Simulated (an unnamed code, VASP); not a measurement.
**One calculation of Ga2AsP, two programs**

```
Ga P As
1.0
     0.00000    2.77600    2.77600
     2.77600    0.00000    2.77600
    11.10400   11.10400    0.00000
Ga P As
4 2 2
Direct
  0.00000 0.00000 0.00000
  0.00000 0.00000 0.25000
  0.00000 0.00000 0.50000
  0.00000 0.00000 0.75000
  0.25000 0.25000 0.06250
  0.25000 0.25000 0.31250
  0.25000 0.25000 0.56250
  0.25000 0.25000 0.81250
```

Alike in both runs: task single point; functional LDA; k mesh 6 × 6 × 6; occupations gaussian, width 0.1 eV; no spin polarisation.

|  | VASP | unnamed code |
| --- | --- | --- |
| version | VASP 6.6.1 | unnamed code |
| potentials or method | VASP PAW LDA potentials, release 64 (Ga_d, P, As), cutoff 500 eV | scalar-relativistic, plane waves, PAW |
| valence electrons in the cell | 72 | 92 |

```tsv
	VASP	unnamed code	unnamed code less VASP
gap on the k mesh at the Fermi level (eV)	0.95	0.91	-0.038
least direct gap on the mesh (eV)	0.95	0.91	-0.038
pressure (GPa)	-2.0	-2.2	-0.17
traceless stress, the component that is largest in VASP (GPa)	-0.07	-0.07	0.000
rms of the force components (eV/Å)	0.183	0.177	-0.0061
```

The unnamed code warns that its potentials were made for another functional, while VASP's fit it. LDA's correlation is that of Perdew and Zunger in VASP and of Perdew and Wang (1992) in the unnamed code. Atom by atom the forces differ by 0.006 eV/Å (rms over components). VASP's potentials hold 72 valence electrons a cell and the unnamed code's 92, so a difference there can come from the potentials and not from the codes.

Time and hardware:

|  | VASP | unnamed code |
| --- | --- | --- |
| wall time | not given | 7.4 s |
| run on | 1 core | 4 threads |
| processor | virtual AMD Turin | Intel Xeon Platinum 8259CL (Skylake/Cascade Lake) |
| launch command | `mpirun -np 1 vasp_std > vasp.out` | `dft run input.yaml --threads 4 --pin off --max-ram 12288MiB --backend cpu --events-out ev --progress --plain --runs-dir out` |

Each time is that of a single run on a shared host, so it is rough. A time includes anything else that the run computed. The unnamed code was a development build.
